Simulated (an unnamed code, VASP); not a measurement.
This is a calculation of PtSe for the unnamed code.

Contents of input.yaml:

```yaml
crystal:
  lattice:
    - [0.0, 2.79841113, 2.79841113]
    - [2.79841113, 0.0, 2.79841113]
    - [2.79841113, 2.79841113, 0.0]
  atoms:
    - { symbol: Pt, position: [0.5, 0.5, 0.5] }
    - { symbol: Se, position: [0.0, 0.0, 0.0] }
hamiltonian:
  xc: pbe
  pseudopotentials: { kind: paw }
  dispersion: d4
kpoints:
  mp_grid: { grid: [8, 8, 8] }
scf:
  occupations: { method: fermi_dirac, width: 0.05 }
output:
  forces: true
  stress: true
  eigenvalues: true
relax:
  f_tol: 0.01
  max_steps: 40
  cell: { stress_tol: 0.05 }
```

Potentials or basis: unnamed-code PAW.

The run is started by

```console
$ dft run input.yaml --threads 2 --pin off --max-ram 5632MiB --backend cpu --events-out ev --progress --plain --runs-dir out
```

Q: Set up the same calculation for VASP 6.6.1. Potentials there: VASP PAW PBE potentials, release 64 (Pt, Se).

A: As run (the cutoff follows the program's own potentials):

File INCAR:

```
SYSTEM = PtSe
PREC = Accurate
ENCUT = 600
EDIFF = 1E-7
ISMEAR = -1
SIGMA = 0.05
LREAL = .False.
LASPH = .True.
NELM = 80
ALGO = Normal
ISIF = 3
LWAVE = .False.
LCHARG = .False.
GGA = PE
IVDW = 13
IBRION = 2
NSW = 60
EDIFFG = -0.01
```

KPOINTS

```
regular mesh
0
Gamma
  8 8 8
  0 0 0
```

POSCAR

```
PtSe
1.0
    0.0000000000      2.7984111300      2.7984111300
    2.7984111300      0.0000000000      2.7984111300
    2.7984111300      2.7984111300      0.0000000000
Pt Se
1 1
Direct
    0.5000000000      0.5000000000      0.5000000000
    0.0000000000      0.0000000000      0.0000000000
```

Potentials or basis: VASP PAW PBE potentials, release 64 (Pt, Se).

Launch:

```bash
$ cat potpaw_PBE.64/Pt/POTCAR potpaw_PBE.64/Se/POTCAR > POTCAR
$ mpirun -np 1 vasp_std > vasp.out
```

Both were run:

|  | VASP | unnamed code | unnamed code less VASP |
| --- | --- | --- | --- |
| gap on the k mesh at the Fermi level, each at its own relaxed structure (eV) | none | none | - |
| relaxed volume (Å³/atom) | 17.86 | 17.86 | +0.001 |
| relaxed cell length with the largest relative difference (Å) | 3.697 | 3.697 | 0.0000 |

A gap of «none» marks a metal or a gap that the smearing closes. VASP's potentials hold 16 valence electrons a cell and the unnamed code's 34, so a difference there can come from the potentials and not from the codes.

Spin-orbit coupling is off throughout. Noted on VASP's run: the volume moved by over 15 %. Noted on the unnamed code's run: the volume moved by over 15 %; the plane-wave basis is chosen anew once the cell has moved, so the energies of steps on either side of that aren't comparable.

How long it took:

|  | unnamed code | VASP |
| --- | --- | --- |
| wall time | 4.4 s | not given |
| run on | 2 threads | 1 core |
| processor | Intel Xeon Platinum 8488C (Sapphire Rapids) | Intel Xeon 8259CL |
| launch command | `dft run input.yaml --threads 2 --pin off --max-ram 5632MiB --backend cpu --events-out ev --progress --plain --runs-dir out` | `mpirun -np 1 vasp_std > vasp.out` |

Each run was timed once on a shared host, so it is rough. The unnamed code's time covers its whole relaxation, of 6 steps. The unnamed code was a development build. These times show the scale of the cost.
